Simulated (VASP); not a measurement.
# Na2Cl (Pm) in VASP: single point with PBEsol

Aim: the single point of Na2Cl with PBEsol.

Everything below comes from runs of VASP 6.6.1. Logs are shortened: lines on timing, memory, paths and dates and some standing lists are left out, and cuts for length are marked.

## (1) The cell of the first run

It takes space group Pm (No. 6, monoclinic). Conventional cell: a = 3.653 Å, b = 12.892 Å, c = 3.734 Å, α = 90.00°, β = 92.21°, γ = 90.00°. Na (site symmetry 1) has 4 Cl at 2.99 to 3.27 Å and 9 Na at 3.58 to 3.93 Å within 4.0 Å. Na (site symmetry m) has 8 Cl at 3.04 to 3.37 Å and 6 Na at 3.58 to 3.73 Å within 4.0 Å. Na (site symmetry m) has 12 Na at 3.65 to 3.93 Å and 2 Cl at 4.66 Å within 4.8 Å. Within 3.9 Å of Cl (site symmetry 1) lie 8 Na at 2.99 to 3.37 Å and 5 Cl at 3.57 to 3.73 Å.

## (2) Single point, PBEsol (strained and its atoms moved)

The input, INCAR:

```
SYSTEM = Na2Cl
PREC = Accurate
ENCUT = 520
EDIFF = 1E-6
ISMEAR = 0
SIGMA = 0.1
LREAL = .FALSE.
LASPH = .TRUE.
NELM = 60
ALGO = Normal
ISIF = 2
LWAVE = .FALSE.
LCHARG = .FALSE.
GGA = PS
NBANDS = 30
```

The input, KPOINTS:

```
Automatic mesh
0
G
  8 8 4
  0 0 0
```

The input, POSCAR:

```
Na2Cl
1.0
    3.6522090586      0.0711217600      0.0000000000
    0.0711217600      3.7331456215      0.0000000000
    0.0000000000      0.0000000000     12.8917735582
Na Cl
4 2
Direct
   -0.0138553947      0.0156471255      0.2225033111
   -0.0138553947      0.0156471255      0.7774966889
   -0.0225408335     -0.0260130003      0.5000000000
    0.4885664624      0.5025652272      0.0000000000
    0.5308425803      0.4960767610      0.3614566188
    0.5308425803      0.4960767610      0.6385433812
```

Potentials or basis: VASP PAW PBE potentials, release 64 (Na_pv, Cl).

Command:

```
> cat potpaw_PBE.64/Na_pv/POTCAR potpaw_PBE.64/Cl/POTCAR > POTCAR
> mpirun -np 1 vasp_std > vasp.out
```

OUTCAR:

```text
SYSTEM = Na2Cl
   PREC = Accurate
   ENCUT = 520
   EDIFF = 1E-6
   ISMEAR = 0
   LREAL = .FALSE.
   LASPH = .TRUE.
   NELM = 60
   ISIF = 2
   GGA = PS

 ion  position               nearest neighbor table
   1  0.986  0.016  0.223-
   2  0.986  0.016  0.777-
   3  0.977  0.974  0.500-
   4  0.489  0.503  0.000-
   5  0.531  0.496  0.361-
   6  0.531  0.496  0.639-

  LATTYP: Found a simple monoclinic cell.
 ALAT       =     3.6529014923
 B/A-ratio  =     3.5291873009
 C/A-ratio  =     1.0221526788
 COS(beta)  =    -0.0385107662

  Lattice vectors:

 A1 = (   3.6522090586,   0.0711217600,   0.0000000000)
 A2 = (   0.0000000000,   0.0000000000,  12.8917735582)
 A3 = (  -0.0711217600,  -3.7331456215,   0.0000000000)

Analysis of symmetry for initial positions (statically):
=====================================================================
 Subroutine PRICEL returns:
 Original cell was already a primitive cell.

 Routine SETGRP: Setting up the symmetry group for a
 simple monoclinic supercell.

 Subroutine GETGRP returns: Found  2 space group operations
 (whereof  2 operations were pure point group operations)
 out of a pool of  4 trial point group operations.

The static configuration has the point symmetry C_1h.

Analysis of symmetry for dynamics (positions and initial velocities):
=====================================================================
 Subroutine PRICEL returns:
 Original cell was already a primitive cell.

 Routine SETGRP: Setting up the symmetry group for a
 simple monoclinic supercell.

 Subroutine GETGRP returns: Found  2 space group operations
 (whereof  2 operations were pure point group operations)
 out of a pool of  4 trial point group operations.

The dynamic configuration has the point symmetry C_1h.

 Subroutine INISYM returns: Found  2 space group operations
 (whereof  2 operations are pure point group operations),
 and found     1 'primitive' translations

----------------------------------------------------------------------------------------

                                     Primitive cell

  volume of cell :     175.7042

  direct lattice vectors                    reciprocal lattice vectors
     3.652209059  0.071121760  0.000000000     0.273908509 -0.005218349  0.000000000
     0.071121760  3.733145621  0.000000000    -0.005218349  0.267970028  0.000000000
     0.000000000  0.000000000 12.891773558     0.000000000  0.000000000  0.077568846

  length of vectors
     3.652901492  3.733823046 12.891773558     0.273958213  0.268020834  0.077568846

  position of ions in fractional coordinates (direct lattice)
     0.986144605  0.015647126  0.222503311
     0.986144605  0.015647126  0.777496689
     0.977459166  0.973987000  0.500000000
     0.488566462  0.502565227  0.000000000
     0.530842580  0.496076761  0.361456619
     0.530842580  0.496076761  0.638543381

  ion indices of the primitive-cell ions
   primitive index   ion index
                 1           1
                 2           2
                 3           3
                 4           4
                 5           5
                 6           6

----------------------------------------------------------------------------------------

 KPOINTS: Automatic mesh

Automatic generation of k-mesh.
 Grid dimensions read from file:
 generate k-points for:    8    8    4

 Generating k-lattice:

  Cartesian coordinates                     Fractional coordinates (reciprocal lattice)
     0.034238564 -0.000652294  0.000000000     0.125000000  0.000000000  0.000000000
    -0.000652294  0.033496254  0.000000000     0.000000000  0.125000000  0.000000000
     0.000000000  0.000000000  0.019392212     0.000000000  0.000000000  0.250000000

  Length of vectors
     0.034244777  0.033502604  0.019392212

  Shift w.r.t. Gamma in fractional coordinates (k-lattice)
     0.000000000  0.000000000  0.000000000

 Subroutine IBZKPT returns following result:
 ===========================================

 Found    102 irreducible k-points:

 Following reciprocal coordinates:
            Coordinates               Weight
  0.000000  0.000000  0.000000      1.000000
  0.125000  0.000000  0.000000      2.000000
  0.250000  0.000000  0.000000      2.000000
  0.375000 -0.000000  0.000000      2.000000
  0.500000  0.000000  0.000000      1.000000
 -0.000000  0.125000  0.000000      2.000000
[... 16 lines left out ...]
  0.125000  0.375000  0.000000      2.000000
  0.250000  0.375000  0.000000      2.000000
 [... further k-points ...]
   k-points           NKPTS =    102   k-points in BZ     NKDIM =    102   number of bands    NBANDS=     30
   number of dos      NEDOS =    301   number of ions     NIONS =      6
   total plane-waves  NPLWV =  75264
   dimension x,y,z NGX =    28 NGY =   28 NGZ =   96
   dimension x,y,z NGXF=    56 NGYF=   56 NGZF=  192
   ions per type =               4   2
   NGX,Y,Z   is equivalent  to a cutoff of  12.74, 12.47, 12.38 a.u.
   NGXF,Y,Z  is equivalent  to a cutoff of  25.49, 24.93, 24.76 a.u.
 SYSTEM =  Na2Cl
   PREC   = accura    normal or accurate (medium, high low for compatibility)
   ISTART =      0    job   : 0-new  1-cont  2-samecut
   ICHARG =      2    charge: 1-file 2-atom 10-const
   ISPIN  =      1    spin polarized calculation?
   LNONCOLLINEAR =      F non collinear calculations
   LSORBIT =      F    spin-orbit coupling
   LASPH  =      T    aspherical Exc in radial PAW
   ENCUT  =  520.0 eV  38.22 Ry    6.18 a.u.   6.79  6.94 23.97*2*pi/ulx,y,z
   NELM   =     60;   NELMIN=  2; NELMDL= -5     # of ELM steps
   EDIFF  = 0.1E-05   stopping-criterion for ELM
   LREAL  =      F    real-space projection
   EDIFFG = 0.1E-04   stopping-criterion for IOM
   NSW    =      0    number of steps for IOM
   IBRION =     -1    ionic relax: 0-MD 1-quasi-New 2-CG
   NFREE  =      0    steps in history (QN), initial steepest desc. (CG)
   ISIF   =      2    stress and relaxation
   ISYM   =      2    0-nonsym 1-usesym 2-fastsym
   POTIM  = 0.5000    time-step for ionic-motion
   TEBEG  =    0.0;   TEEND  =   0.0 temperature during run
   PSTRESS=    0.0 pullay stress
   NELECT =      42.0000    total number of electrons
   NUPDOWN=      -1.0000    fix difference up-down
   EMIN   =  10.00;   EMAX   =-10.00  energy-range for DOS
   EFERMI =   0.00;   METHOD = LEGACY
   ISMEAR =     0;   SIGMA  =   0.10  broadening in eV -4-tet -1-fermi 0-gaus
   EFERMI_NEDOS =   21; number of points for ismear=-14 and -15
   IALGO  =     38    algorithm
   IMIX   =      4    mixing-type and parameters
     AMIX     =   0.40;   BMIX     =  1.00
     AMIX_MAG =   1.60;   BMIX_MAG =  1.00
  volume/ion in A,a.u.               =      29.28       197.62
  Fermi-wavevector in a.u.,A,eV,Ry     =   1.016008  1.919977 14.044924  1.032273
  Thomas-Fermi vector in A             =   2.149327
   LORBIT       =      0    0 simple, 1 ext, 2 COOP (PROOUT), +10 PAW based schemes
   GGA     = PS    functional components
   LHFCALC =     F    Hartree Fock is set to
   AEXX    =    0.0000 exact exchange contribution
   IVDW    =     0    specifies the selected vdW correction
   LEPSILON=     F    determine dielectric tensor
   LRPA    =     F    only Hartree local field effects (RPA)
 non-spin polarized calculation
 Gauss-broadening in eV      SIGMA  =   0.10
  energy-cutoff  :      520.00
  volume of cell :      175.70
 maximum number of plane-waves:      4763
   NGX = 13   NGY = 13   NGZ = 47

 number of electron      41.9999985 magnetization

 Free energy of the ion-electron system (eV)
  ---------------------------------------------------
  ext. energy  EPLUGINS =         0.00000000
  ---------------------------------------------------
  free energy    TOTEN  =       -15.83606984 eV

  energy without entropy =      -15.82833131  energy(sigma->0) =      -15.83220057

 E-fermi :   1.6589     XC(G=0):  -7.2937

 val. band max:        1.6513414721   @ k =  -0.1250   0.2500   0.2500
 cond. band min:       1.6708404644   @ k =  -0.2500   0.1250   0.2500
 fundamental gap:      0.0194989923
 Fermi energy:         1.6589083489

 k-point     1 :       0.0000    0.0000    0.0000
  band No.  band energies     occupation
      1     -23.5872      2.00000
      2     -23.5716      2.00000
      3     -23.5614      2.00000
      4     -23.4850      2.00000
      5     -23.4846      2.00000
      6     -23.4808      2.00000
[... 22 lines left out ...]
     29       7.9006      0.00000
     30       8.8570      0.00000

 k-point     2 :       0.1250    0.0000    0.0000
  band No.  band energies     occupation
      1     -23.5867      2.00000
      2     -23.5749      2.00000
      3     -23.5614      2.00000
      4     -23.4870      2.00000
      5     -23.4868      2.00000
      6     -23.4812      2.00000
[... 22 lines left out ...]
     29       7.7458      0.00000
     30       7.9835      0.00000

 k-point     3 :       0.2500    0.0000    0.0000
  band No.  band energies     occupation
      1     -23.5854      2.00000
      2     -23.5831      2.00000
      3     -23.5610      2.00000
      4     -23.4942      2.00000
      5     -23.4942      2.00000
      6     -23.4809      2.00000
[... 22 lines left out ...]
     29       7.7078      0.00000
     30       8.1071      0.00000

 k-point     4 :       0.3750   -0.0000    0.0000
  band No.  band energies     occupation
      1     -23.5914      2.00000
      2     -23.5842      2.00000
      3     -23.5603      2.00000
      4     -23.5023      2.00000
      5     -23.5022      2.00000
      6     -23.4802      2.00000
[... 22 lines left out ...]
     29       7.2492      0.00000
     30       8.0178      0.00000

 k-point     5 :       0.5000    0.0000    0.0000
  band No.  band energies     occupation
      1     -23.5949      2.00000
      2     -23.5836      2.00000
      3     -23.5600      2.00000
      4     -23.5058      2.00000
      5     -23.5056      2.00000
      6     -23.4798      2.00000
[... 22 lines left out ...]
     29       7.3604      0.00000
     30       7.4584      0.00000
[... 526 lines left out ...]
     29       7.4617      0.00000
     30       7.8877      0.00000

 k-point    22 :      -0.0000    0.3750    0.0000
  band No.  band energies     occupation
      1     -23.5845      2.00000
      2     -23.5805      2.00000
      3     -23.5681      2.00000
      4     -23.4958      2.00000
      5     -23.4957      2.00000
      6     -23.4834      2.00000
[... 22 lines left out ...]
     29       7.1998      0.00000
     30       7.9887      0.00000

 k-point    23 :       0.1250    0.3750    0.0000
  band No.  band energies     occupation
      1     -23.5841      2.00000
      2     -23.5806      2.00000
      3     -23.5707      2.00000
      4     -23.4954      2.00000
      5     -23.4953      2.00000
      6     -23.4855      2.00000
[... 22 lines left out ...]
     29       7.2096      0.00000
     30       8.1463      0.00000

 k-point    24 :       0.2500    0.3750    0.0000
  band No.  band energies     occupation
      1     -23.5832      2.00000
      2     -23.5831      2.00000
      3     -23.5748      2.00000
      4     -23.4951      2.00000
      5     -23.4950      2.00000
      6     -23.4915      2.00000
[... 22 lines left out ...]
     29       6.8767      0.00000
     30       7.2584      0.00000

 [... further k-points ...]

------------------------ aborting loop because EDIFF is reached ----------------------------------------

  FORCE on cell =-STRESS in cart. coord.  units (eV):
  Direction    XX          YY          ZZ          XY          YZ          ZX
  --------------------------------------------------------------------------------------
  -------------------------------------------------------------------------------------
  Total       -1.8515793     -2.7118642     -1.2849525      0.0656042      0.0000000      0.0000000
  in kB      -16.8838242    -24.7284247    -11.7169767      0.5982192      0.0000000      0.0000000
  external PRESSURE =     -17.7764086 kB  Pullay stress =       0.0000000 kB

 VOLUME and BASIS-vectors are now :
 -----------------------------------------------------------------------------
  energy-cutoff  :      520.00
  volume of cell :      175.70
      direct lattice vectors                 reciprocal lattice vectors
     3.652209059  0.071121760  0.000000000     0.273908509 -0.005218349  0.000000000
     0.071121760  3.733145621  0.000000000    -0.005218349  0.267970028  0.000000000
     0.000000000  0.000000000 12.891773558     0.000000000  0.000000000  0.077568846

 POSITION                                       TOTAL-FORCE (eV/Angst)
 -----------------------------------------------------------------------------------
      3.60272      0.12855      2.86846        -0.003355     -0.007201      0.303850
      3.60272      0.12855     10.02331        -0.003355     -0.007201     -0.303850
      3.63916      3.70555      6.44589        -0.019574     -0.025353      0.000000
      1.82009      1.91090      0.00000        -0.001825      0.013570      0.000000
      1.97403      1.88968      4.65982         0.014054      0.013092     -0.097315
      1.97403      1.88968      8.23196         0.014054      0.013092      0.097315
 -----------------------------------------------------------------------------------
    total drift:                               -0.002019     -0.000589     -0.000001

  FREE ENERGIE OF THE ION-ELECTRON SYSTEM (eV)
  ---------------------------------------------------
  free  energy   TOTEN  =       -15.8360698399 eV

  energy  without entropy=      -15.8283313077  energy(sigma->0) =      -15.83220057
```

Wall time 2.8 min (1 thread of Intel Xeon 6975P-C (Granite Rapids), shared host); peak memory 0.52 GiB.

Results:

```
Free energy            : -15.8361 eV
Pressure               : -1.8 GPa
Largest force          : 0.304 eV/Å
Band gap on the k mesh : zero (bands 21 and 22 overlap by 3.24 eV)
```

Forces on the atoms (eV/Å):
```
Na  -0.003 -0.007  0.304
Na  -0.003 -0.007 -0.304
Na  -0.020 -0.025  0.000
Na  -0.002  0.014  0.000
Cl   0.014  0.013 -0.097
Cl   0.014  0.013  0.097
```

Stress tensor (GPa, compression positive):
```
-1.69  0.06  0.00
 0.06 -2.47  0.00
 0.00  0.00 -1.17
```

Caveat: the cell differs from its parent crystal (strained and its atoms moved); the PAW data sets were made with another functional, which shifts forces and pressure a little.
